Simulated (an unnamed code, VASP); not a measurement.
One calculation of K2CaInC6N6, two programs

The input INCAR:

```
ALGO = Normal ; EDIFF = 1E-6
ENCUT = 520 ; GGA = PE
ISIF = 2 ; ISMEAR = 0
ISPIN = 2 ; LASPH = True
LCHARG = False ; LORBIT = 11
LREAL = Auto ; LWAVE = False
MAGMOM = 0 0 0 0 1 1 1 1 1 1 1 1 1 1 1 1 ; NBANDS = 66
NELM = 150 ; PREC = Accurate
SIGMA = 0.1
```

File KPOINTS:

```
k-points
0
Gamma
  4 4 4
```

Contents of POSCAR:

```
K2CaInC6N6
1.0
    0.0000000000      5.3735000000      5.3735000000
    5.3735000000      0.0000000000      5.3735000000
    5.3735000000      5.3735000000      0.0000000000
K Ca In C N
2 1 1 6 6
Direct
    0.2500000000      0.2500000000      0.2500000000
    0.7500000000      0.7500000000      0.7500000000
    0.0000000000      0.0000000000      0.0000000000
    0.5000000000      0.5000000000      0.5000000000
    0.8040383400      0.1959616600      0.1959616600
    0.1959616600      0.8040383400      0.1959616600
    0.1959616600      0.1959616600      0.8040383400
    0.1959616600      0.8040383400      0.8040383400
    0.8040383400      0.1959616600      0.8040383400
    0.8040383400      0.8040383400      0.1959616600
    0.6951707500      0.3048292500      0.3048292500
    0.3048292500      0.6951707500      0.3048292500
    0.3048292500      0.3048292500      0.6951707500
    0.3048292500      0.6951707500      0.6951707500
    0.6951707500      0.3048292500      0.6951707500
    0.6951707500      0.6951707500      0.3048292500
```

Input for the unnamed code:

```yaml
crystal:
  lattice:
    - [0.0, 5.3735, 5.3735]
    - [5.3735, 0.0, 5.3735]
    - [5.3735, 5.3735, 0.0]
  atoms:
    - { symbol: K, position: [0.25, 0.25, 0.25] }
    - { symbol: K, position: [0.75, 0.75, 0.75] }
    - { symbol: Ca, position: [0.0, 0.0, 0.0] }
    - { symbol: In, position: [0.5, 0.5, 0.5] }
    - { symbol: C, position: [0.80403834, 0.19596166, 0.19596166], spin: 1.0 }
    - { symbol: C, position: [0.19596166, 0.80403834, 0.19596166], spin: 1.0 }
    - { symbol: C, position: [0.19596166, 0.19596166, 0.80403834], spin: 1.0 }
    - { symbol: C, position: [0.19596166, 0.80403834, 0.80403834], spin: 1.0 }
    - { symbol: C, position: [0.80403834, 0.19596166, 0.80403834], spin: 1.0 }
    - { symbol: C, position: [0.80403834, 0.80403834, 0.19596166], spin: 1.0 }
    - { symbol: "N", position: [0.69517075, 0.30482925, 0.30482925], spin: 1.0 }
    - { symbol: "N", position: [0.30482925, 0.69517075, 0.30482925], spin: 1.0 }
    - { symbol: "N", position: [0.30482925, 0.30482925, 0.69517075], spin: 1.0 }
    - { symbol: "N", position: [0.30482925, 0.69517075, 0.69517075], spin: 1.0 }
    - { symbol: "N", position: [0.69517075, 0.30482925, 0.69517075], spin: 1.0 }
    - { symbol: "N", position: [0.69517075, 0.69517075, 0.30482925], spin: 1.0 }
basis:
  ecutwfc: 420
kpoints:
  mp_grid: { grid: [4, 4, 4] }
hamiltonian:
  xc: pbe
scf:
  occupations: { method: gaussian, width: 0.1 }
  lower_state_search: "off"
output:
  forces: true
  stress: true
  eigenvalues: true
  populations: true
magnetization:
  spin_polarized: true
```

Alike in both runs: task single point; functional PBE; k mesh 4 × 4 × 4; occupations gaussian, width 0.1 eV; collinear spin.

```csv
,VASP,unnamed code
version,VASP 6.6.1,unnamed code
potentials or method,"VASP PAW PBE potentials, release 64 (K_sv, Ca_sv, In_d, C, N)","scalar-relativistic, plane waves, PAW"
plane-wave cutoff (eV),520,420
valence electrons in the cell,95,95
```

The unnamed code gave:

```
gap on the k mesh at the Fermi level (eV) : none
pressure (GPa)                            : 15.0
rms of the force components (eV/Å)        : 1.003
net moment per atom (μB)                  : 0.00
```

Question: What did VASP give for the same quantities?

Answer: gap on the k mesh at the Fermi level (eV): none; pressure (GPa): 15.5; rms of the force components (eV/Å): 0.880; net moment per atom (μB): 0.00.

Atom by atom the forces differ by 0.184 eV/Å (rms over components). A gap of «none» marks a metal or a gap that the smearing closes. With one functional, cell and mesh, what is left measures potentials, basis and numerics. The unnamed code's warnings: seeded moment not kept.

Noted on VASP's run: the standard files for N, O and F lose accuracy on very short bonds.

Time and hardware:

- unnamed code: 40 s of wall time on 1 thread of an AMD EPYC 7R13 (Zen 3), started by `dft run input.yaml --threads 1 --pin off --max-ram 2560MiB --backend cpu --events-out ev --progress --plain --runs-dir out`.

Each time is that of a single run on a shared host, so it is rough. A time includes anything else that the run computed. The unnamed code was a development build. These times show the scale of the cost.
